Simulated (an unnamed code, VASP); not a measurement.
Two plane-wave programs on Te3WCl2

The input INCAR:

```
SYSTEM = Te3WCl2
PREC = Accurate
ENCUT = 520
EDIFF = 1E-6
ISMEAR = 0
SIGMA = 0.1
LREAL = .FALSE.
LASPH = .TRUE.
NELM = 150
ALGO = Normal
ISIF = 2
LWAVE = .FALSE.
LCHARG = .FALSE.
ISPIN = 2
MAGMOM = 0 0 0 0 0 0
LORBIT = 11
LMAXMIX = 4
GGA = PE
NBANDS = 36
```

The input KPOINTS:

```
regular mesh
0
G
  4 4 2
  0 0 0
```

File POSCAR:

```
Te3WCl2
1.0
    5.1001005500      0.0000000000      0.0000000000
    0.0000000000      5.1001005500      0.0000000000
    0.0000000000      0.0000000000      7.6406355700
Te W Cl
3 1 2
Direct
    0.5000000000      0.0000000000      0.5000000000
    0.0000000000      0.5000000000      0.5000000000
    0.5000000000      0.5000000000      0.5000000000
    0.0000000000      0.0000000000      0.5000000000
    0.0000000000      0.0000000000      0.7352392100
    0.0000000000      0.0000000000      0.2647607900
```

Input for the unnamed code:

```yaml
crystal:
  lattice:
    - [5.10010055, 0.0, 0.0]
    - [0.0, 5.10010055, 0.0]
    - [0.0, 0.0, 7.64063557]
  atoms:
    - { symbol: Te, position: [0.5, 0.0, 0.5] }
    - { symbol: Te, position: [0.0, 0.5, 0.5] }
    - { symbol: Te, position: [0.5, 0.5, 0.5] }
    - { symbol: W, position: [0.0, 0.0, 0.5] }
    - { symbol: Cl, position: [0.0, 0.0, 0.73523921] }
    - { symbol: Cl, position: [0.0, 0.0, 0.26476079] }
basis:
  ecutwfc: 420
kpoints:
  mp_grid: { grid: [4, 4, 2] }
hamiltonian:
  xc: pbe
scf:
  occupations: { method: gaussian, width: 0.1 }
  lower_state_search: "off"
output:
  forces: true
  stress: true
  eigenvalues: true
  populations: true
magnetization:
  spin_polarized: true
```

Alike in both runs: task single point; functional PBE; k mesh 4 × 4 × 2; occupations gaussian, width 0.1 eV; collinear spin.

|  | VASP | unnamed code |
| --- | --- | --- |
| version | VASP 6.6.1 | unnamed code |
| potentials or method | VASP PAW PBE potentials, release 64 (Te, W_sv, Cl) | scalar-relativistic, plane waves, PAW |
| plane-wave cutoff (eV) | 520 | 420 |
| valence electrons in the cell | 46 | 76 |

|  | VASP | unnamed code | unnamed code less VASP |
| --- | --- | --- | --- |
| gap on the k mesh at the Fermi level (eV) | none | none | - |
| rms of the force components (eV/Å) | 8.532 | 8.724 | +0.1920 |

Atom by atom the forces differ by 0.192 eV/Å (rms over components). A gap of «none» marks a metal or a gap that the smearing closes. The functional is the same, so the differences come from potentials, cutoffs and numerics. VASP's potentials hold 46 valence electrons a cell and the unnamed code's 76, so a difference there can come from the potentials and not from the codes. The unnamed code's warnings: no starting moments.

The k mesh is coarse, so the values compare programs but aren't converged. Neither program's run includes spin-orbit coupling.

Run times:

- unnamed code: 9.8 s of wall time on 1 thread of an Intel Xeon 6975P-C (Granite Rapids), started by `dft run input.yaml --threads 1 --pin off --max-ram 2560MiB --backend cpu --events-out ev --progress --plain --runs-dir out`.

Each time is that of a single run on a shared host, so it is rough. A run may also have computed things that aren't shown. The unnamed code was a development build.
